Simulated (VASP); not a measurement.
# SiC (P1) in VASP: single point with r2SCAN

Aim: the single point of SiC with r2SCAN.

Program: VASP 6.6.1. These are calculated values, not measurements. Logs are shortened: lines on timing, memory, paths and dates and some standing lists are left out, and cuts for length are marked.

**1. The cell of the first run**

The typed cell holds 4 atoms: a = 3.088 Å, b = 3.346 Å, c = 4.651 Å, α = 92.41°, β = 96.44°, γ = 119.46°.

**2. Single point, r2SCAN (atoms moved at random and the cell strained at random)**

POSCAR

```
SiC
1.0
    3.0832027358     -0.0603814129     -0.1679639589
   -1.5938932054      2.9413256093     -0.0613932673
   -0.2757256330     -0.2755629804      4.6341501292
Si C
2 2
Direct
    0.3240218965      0.6141261859      0.0157369036
    0.6927234478      0.4581111603      0.5168497693
    0.3260438333      0.6432588736      0.3671611980
    0.6572108224      0.2845037802      0.8702521290
```

INCAR.step1

```
SYSTEM = SiC
PREC = Accurate
ENCUT = 520
ISMEAR = 0
SIGMA = 0.05
LREAL = .False.
LASPH = .True.
NELM = 60
NBANDS = 16
GGA = PE
ALGO = Normal
EDIFF = 1E-4
LWAVE = .True.
LCHARG = .False.
```

INCAR.step2

```
SYSTEM = SiC
PREC = Accurate
ENCUT = 520
EDIFF = 1E-7
ISMEAR = 0
SIGMA = 0.05
LREAL = .False.
LASPH = .True.
NELM = 60
ALGO = Normal
ISIF = 2
LWAVE = .False.
LCHARG = .False.
METAGGA = R2SCAN
LMIXTAU = .True.
NBANDS = 16
ISTART = 1
```

KPOINTS

```
Automatic mesh
0
Gamma
  12 12 6
  0 0 0
```

Potentials or basis: VASP PAW PBE potentials, release 64 (Si, C).

Started as:

```bash
cat potpaw_PBE.64/Si/POTCAR potpaw_PBE.64/C/POTCAR > POTCAR
cp INCAR.step1 INCAR
mpirun -np 1 vasp_std > vasp.out
cp INCAR.step2 INCAR
mpirun -np 1 vasp_std > vasp.out
```

OUTCAR:

```text
SYSTEM = SiC
   PREC = Accurate
   ENCUT = 520
   EDIFF = 1E-7
   ISMEAR = 0
   LREAL = .False.
   LASPH = .True.
   NELM = 60
   ISIF = 2
   METAGGA = R2SCAN
   ISTART = 1

 ion  position               nearest neighbor table
   1  0.324  0.614  0.016-   3 1.63   4 1.82   4 1.99   4 2.14   2 2.66   2 2.71   2 2.83   2 3.10

   2  0.693  0.458  0.517-   3 1.64   4 1.76   3 1.96   3 2.41   1 2.66   1 2.71   1 2.83   1 3.10

   3  0.326  0.643  0.367-   1 1.63   2 1.64   2 1.96   2 2.41
   4  0.657  0.285  0.870-   2 1.76   1 1.82   1 1.99   1 2.14

  LATTYP: Found a triclinic cell.
 ALAT       =     4.6505168531
 B/A-ratio  =     1.6433559169
 C/A-ratio  =     2.4664612894
 COS(alpha) =     0.0093343006
 COS(beta)  =     0.6956494203
 COS(gamma) =     0.7176583127

  Lattice vectors:

 A1 = (   0.2757256330,   0.2755629804,  -4.6341501292)
 A2 = (   4.8482378992,   3.0961257639,  -5.0314713143)
 A3 = (  -5.5103705306,  -5.1503810191,  -8.6416218471)

Analysis of symmetry for initial positions (statically):
=====================================================================
 Subroutine PRICEL returns:
 Original cell was already a primitive cell.

 Routine SETGRP: Setting up the symmetry group for a
 triclinic supercell.

 Subroutine GETGRP returns: Found  1 space group operations
 (whereof  1 operations were pure point group operations)
 out of a pool of  2 trial point group operations.

The static configuration has the point symmetry C_1 .

Analysis of symmetry for dynamics (positions and initial velocities):
=====================================================================
 Subroutine PRICEL returns:
 Original cell was already a primitive cell.

 Routine SETGRP: Setting up the symmetry group for a
 triclinic supercell.

 Subroutine GETGRP returns: Found  1 space group operations
 (whereof  1 operations were pure point group operations)
 out of a pool of  2 trial point group operations.

The dynamic configuration has the point symmetry C_1 .

 Subroutine INISYM returns: Found  1 space group operations
 (whereof  1 operations are pure point group operations),
 and found     1 'primitive' translations

----------------------------------------------------------------------------------------

                                     Primitive cell

  volume of cell :      41.3166

  direct lattice vectors                    reciprocal lattice vectors
     3.083202736 -0.060381413 -0.167963959     0.329495648  0.179184039  0.030259461
    -1.593893205  2.941325609 -0.061393267     0.007892748  0.344697438  0.020966538
    -0.275725633 -0.275562980  4.634150129     0.012047075  0.011061049  0.217163811

  length of vectors
     3.088364764  3.345991785  4.650516853     0.376284383  0.345424688  0.217778786

  position of ions in fractional coordinates (direct lattice)
     0.324021896  0.614126186  0.015736904
     0.692723448  0.458111160  0.516849769
     0.326043833  0.643258874  0.367161198
     0.657210822  0.284503780  0.870252129

  ion indices of the primitive-cell ions
   primitive index   ion index
                 1           1
                 2           2
                 3           3
                 4           4

----------------------------------------------------------------------------------------

 KPOINTS: Automatic mesh

Automatic generation of k-mesh.
 Grid dimensions read from file:
 generate k-points for:   12   12    6

 Generating k-lattice:

  Cartesian coordinates                     Fractional coordinates (reciprocal lattice)
     0.027457971  0.014932003  0.002521622     0.083333333 -0.000000000 -0.000000000
     0.000657729  0.028724786  0.001747212     0.000000000  0.083333333  0.000000000
     0.002007846  0.001843508  0.036193969     0.000000000  0.000000000  0.166666667

  Length of vectors
     0.031357032  0.028785391  0.036296464

  Shift w.r.t. Gamma in fractional coordinates (k-lattice)
     0.000000000  0.000000000  0.000000000

 Subroutine IBZKPT returns following result:
 ===========================================

 Found    436 irreducible k-points:

 Following reciprocal coordinates:
            Coordinates               Weight
  0.000000  0.000000  0.000000      1.000000
  0.083333  0.000000  0.000000      2.000000
  0.166667  0.000000  0.000000      2.000000
  0.250000 -0.000000  0.000000      2.000000
  0.333333  0.000000  0.000000      2.000000
  0.416667  0.000000  0.000000      2.000000
[... 16 lines left out ...]
  0.250000  0.166667  0.000000      2.000000
  0.333333  0.166667  0.000000      2.000000
 [... further k-points ...]
   k-points           NKPTS =    436   k-points in BZ     NKDIM =    436   number of bands    NBANDS=     16
   number of dos      NEDOS =    301   number of ions     NIONS =      4
   total plane-waves  NPLWV =  24192
   dimension x,y,z NGX =    24 NGY =   28 NGZ =   36
   dimension x,y,z NGXF=    48 NGYF=   56 NGZF=   72
   ions per type =               2   2
   NGX,Y,Z   is equivalent  to a cutoff of  12.92, 13.91, 12.87 a.u.
   NGXF,Y,Z  is equivalent  to a cutoff of  25.84, 27.82, 25.74 a.u.
 SYSTEM =  SiC
   PREC   = accura    normal or accurate (medium, high low for compatibility)
   ISTART =      1    job   : 0-new  1-cont  2-samecut
   ICHARG =      0    charge: 1-file 2-atom 10-const
   ISPIN  =      1    spin polarized calculation?
   LNONCOLLINEAR =      F non collinear calculations
   LSORBIT =      F    spin-orbit coupling
   LASPH  =      T    aspherical Exc in radial PAW
   ENCUT  =  520.0 eV  38.22 Ry    6.18 a.u.   5.74  6.22  8.65*2*pi/ulx,y,z
   NELM   =     60;   NELMIN=  2; NELMDL=  0     # of ELM steps
   EDIFF  = 0.1E-06   stopping-criterion for ELM
   LREAL  =      F    real-space projection
   EDIFFG = 0.1E-05   stopping-criterion for IOM
   NSW    =      0    number of steps for IOM
   IBRION =     -1    ionic relax: 0-MD 1-quasi-New 2-CG
   NFREE  =      0    steps in history (QN), initial steepest desc. (CG)
   ISIF   =      2    stress and relaxation
   ISYM   =      2    0-nonsym 1-usesym 2-fastsym
   POTIM  = 0.5000    time-step for ionic-motion
   TEBEG  =    0.0;   TEEND  =   0.0 temperature during run
   PSTRESS=    0.0 pullay stress
   NELECT =      16.0000    total number of electrons
   NUPDOWN=      -1.0000    fix difference up-down
   EMIN   =  10.00;   EMAX   =-10.00  energy-range for DOS
   EFERMI =   0.00;   METHOD = LEGACY
   ISMEAR =     0;   SIGMA  =   0.05  broadening in eV -4-tet -1-fermi 0-gaus
   EFERMI_NEDOS =   21; number of points for ismear=-14 and -15
   IALGO  =     38    algorithm
   IMIX   =      4    mixing-type and parameters
     AMIX     =   0.40;   BMIX     =  1.00
     AMIX_MAG =   1.60;   BMIX_MAG =  1.00
  volume/ion in A,a.u.               =      10.33        69.70
  Fermi-wavevector in a.u.,A,eV,Ry     =   1.193274  2.254961 19.373368  1.423902
  Thomas-Fermi vector in A             =   2.329292
   LORBIT       =      0    0 simple, 1 ext, 2 COOP (PROOUT), +10 PAW based schemes
   METAGGA = R2SCAN    functional components
   LHFCALC =     F    Hartree Fock is set to
   AEXX    =    0.0000 exact exchange contribution
   IVDW    =     0    specifies the selected vdW correction
   LEPSILON=     F    determine dielectric tensor
   LRPA    =     F    only Hartree local field effects (RPA)
 non-spin polarized calculation
 Gauss-broadening in eV      SIGMA  =   0.05
  energy-cutoff  :      520.00
  volume of cell :       41.32
 maximum number of plane-waves:      1130
   NGX = 11   NGY = 13   NGZ = 17

 number of electron      16.0000000 magnetization

 Free energy of the ion-electron system (eV)
  ---------------------------------------------------
  ext. energy  EPLUGINS =         0.00000000
  ---------------------------------------------------
  free energy    TOTEN  =       -35.26897891 eV

  energy without entropy =      -35.26897891  energy(sigma->0) =      -35.26897891

 E-fermi :   8.9957     XC(G=0): -11.9108

 val. band max:        8.7537825759   @ k =  -0.0833   0.0833   0.0000
 cond. band min:       9.2020211837   @ k =   0.5000  -0.0000   0.0000
 fundamental gap:      0.4482386079
 Fermi energy:         8.9957178878

 k-point     1 :       0.0000    0.0000    0.0000
  band No.  band energies     occupation
      1      -8.4671      2.00000
      2      -3.7903      2.00000
      3      -0.6714      2.00000
      4       5.4275      2.00000
      5       6.4549      2.00000
      6       7.2039      2.00000
[... 8 lines left out ...]
     15      18.7953      0.00000
     16      20.0884      0.00000

 k-point     2 :       0.0833    0.0000    0.0000
  band No.  band energies     occupation
      1      -8.3455      2.00000
      2      -3.7323      2.00000
      3      -0.5372      2.00000
      4       4.9575      2.00000
      5       6.0439      2.00000
      6       6.8362      2.00000
[... 8 lines left out ...]
     15      18.5471      0.00000
     16      20.1260      0.00000

 k-point     3 :       0.1667    0.0000    0.0000
  band No.  band energies     occupation
      1      -7.9845      2.00000
      2      -3.5703      2.00000
      3      -0.1503      2.00000
      4       3.8054      2.00000
      5       5.2392      2.00000
      6       5.9254      2.00000
[... 8 lines left out ...]
     15      18.5530      0.00000
     16      19.8590      0.00000

 k-point     4 :       0.2500   -0.0000    0.0000
  band No.  band energies     occupation
      1      -7.3973      2.00000
      2      -3.3576      2.00000
      3       0.4246      2.00000
      4       2.4594      2.00000
      5       4.2942      2.00000
      6       5.0373      2.00000
[... 8 lines left out ...]
     15      18.9190      0.00000
     16      20.2924      0.00000
[... 324 lines left out ...]
 k-point    22 :       0.1667    0.1667    0.0000
  band No.  band energies     occupation
      1      -7.2558      2.00000
      2      -3.3390      2.00000
      3       0.4959      2.00000
      4       2.5331      2.00000
      5       3.2792      2.00000
      6       5.1730      2.00000
[... 8 lines left out ...]
     15      19.3282      0.00000
     16      20.4582      0.00000

 k-point    23 :       0.2500    0.1667    0.0000
  band No.  band energies     occupation
      1      -6.5389      2.00000
      2      -3.2384      2.00000
      3       0.8851      2.00000
      4       1.8423      2.00000
      5       2.6656      2.00000
      6       4.1840      2.00000
[... 8 lines left out ...]
     15      19.9102      0.00000
     16      21.1176      0.00000

 k-point    24 :       0.3333    0.1667    0.0000
  band No.  band energies     occupation
      1      -5.6989      2.00000
      2      -3.4316      2.00000
      3       0.6284      2.00000
      4       1.7029      2.00000
      5       2.8291      2.00000
      6       3.3158      2.00000
[... 8 lines left out ...]
     15      20.3276      0.00000
     16      22.0078      0.00000

 [... further k-points ...]

------------------------ aborting loop because EDIFF is reached ----------------------------------------

  FORCE on cell =-STRESS in cart. coord.  units (eV):
  Direction    XX          YY          ZZ          XY          YZ          ZX
  --------------------------------------------------------------------------------------
  -------------------------------------------------------------------------------------
  Total        2.6138593     -4.8944572     19.3989873     -0.7553602      2.5431635      6.5274954
  in kB      101.3604737   -189.7977069    752.2556950    -29.2914258     98.6190273    253.1238113
  external PRESSURE =     221.2728206 kB  Pullay stress =       0.0000000 kB

 VOLUME and BASIS-vectors are now :
 -----------------------------------------------------------------------------
  energy-cutoff  :      520.00
  volume of cell :       41.32
      direct lattice vectors                 reciprocal lattice vectors
     3.083202736 -0.060381413 -0.167963959     0.329495648  0.179184039  0.030259461
    -1.593893205  2.941325609 -0.061393267     0.007892748  0.344697438  0.020966538
    -0.275725633 -0.275562980  4.634150129     0.012047075  0.011061049  0.217163811

 POSITION                                       TOTAL-FORCE (eV/Angst)
 -----------------------------------------------------------------------------------
      0.01583      1.78244     -0.01920         1.032033      0.821625     -5.202726
      1.26312      1.16320      2.25068         4.933254     -3.060350     -0.443033
     -0.12126      1.77117      1.60722        -4.255600      2.115952      4.389254
      1.33289      0.55733      3.90502        -1.709687      0.122773      1.256506
 -----------------------------------------------------------------------------------
    total drift:                               -0.000151     -0.000109      0.000084

  FREE ENERGIE OF THE ION-ELECTRON SYSTEM (eV)
  ---------------------------------------------------
  free  energy   TOTEN  =       -35.2689789071 eV

  energy  without entropy=      -35.2689789071  energy(sigma->0) =      -35.26897891
```

Wall time 9.7 min (1 thread of AMD EPYC 9R45 (Zen 5), shared host); peak memory 0.32 GiB.

What came out:

```
Free energy            : -35.2690 eV
Pressure               : 22.1 GPa
Largest force          : 6.469 eV/Å
Band gap on the k mesh : 0.45 eV (least direct gap 1.48 eV)
```

Forces in eV/Å, atoms in the order of the input:
```
Si   1.032  0.822 -5.203
Si   4.933 -3.060 -0.443
C   -4.256  2.116  4.389
C   -1.710  0.123  1.257
```

Caveat: the cell differs from its parent crystal (atoms moved at random and the cell strained at random); the stress differs along the axes, from -19 to 75 GPa; semilocal functionals underestimate gaps, and a narrow one can read as zero; the PAW data sets were made with another functional, which shifts forces and pressure a little.
